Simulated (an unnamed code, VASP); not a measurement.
Two plane-wave programs on MnI3

```
Mn I
1.0
     5.74930    0.00000    0.00000
     0.00000    5.74930    0.00000
     0.00000    0.00000    5.74930
Mn I
1 3
Direct
  0.00000 0.00000 0.00000
  0.50000 0.00000 0.00000
  0.00000 0.00000 0.50000
  0.00000 0.50000 0.00000
```

Alike in both runs: task single point; functional PBE; k mesh 4 × 4 × 4; occupations gaussian, width 0.05 eV; collinear spin; Hubbard terms Mn d U = 3.9 eV.

|  | VASP | unnamed code |
| --- | --- | --- |
| version | VASP 6.6.1 | unnamed code |
| potentials or method | VASP PAW PBE potentials, release 64 (Mn_pv, I) | scalar-relativistic, plane waves, PAW |
| plane-wave cutoff (eV) | 500 | 420 |
| valence electrons in the cell | 34 | 66 |

The unnamed code gave:

- gap on the k mesh at the Fermi level (eV): none
- pressure (GPa): 0.0
- net moment per atom (μB): 1.09
- size of the moment on the site where the two differ most (μB): 4.58

Question: What did VASP give for the same quantities?

Answer: gap on the k mesh at the Fermi level (eV): none; pressure (GPa): -0.1; net moment per atom (μB): 1.09; size of the moment on the site where the two differ most (μB): 4.53.

Site moments also hang on the region over which each program counts them. The programs project onto different local orbitals, so the same U acts differently, and such runs can settle in different states. A gap of «none» marks a metal or a gap that the smearing closes. VASP's potentials hold 34 valence electrons a cell and the unnamed code's 66, so a difference there can come from the potentials and not from the codes. The unnamed code's warnings: filled band counts differ across k points, stability check not made.

Spin-orbit coupling is off throughout.

Cost of the runs:

|  | VASP | unnamed code |
| --- | --- | --- |
| wall time | not given | 8.3 s |
| run on | 1 core | 2 threads |
| processor | Intel Xeon 8259CL | Arm Neoverse V2 |
| launch command | `mpirun -np 1 vasp_std > vasp.out` | `dft run input.yaml --threads 2 --pin off --max-ram 2662MiB --backend cpu --events-out ev --progress --plain --runs-dir out` |

Each time is that of a single run on a host shared with other jobs, which can slow it. A run may also have computed things that aren't shown. The unnamed code was a development build.
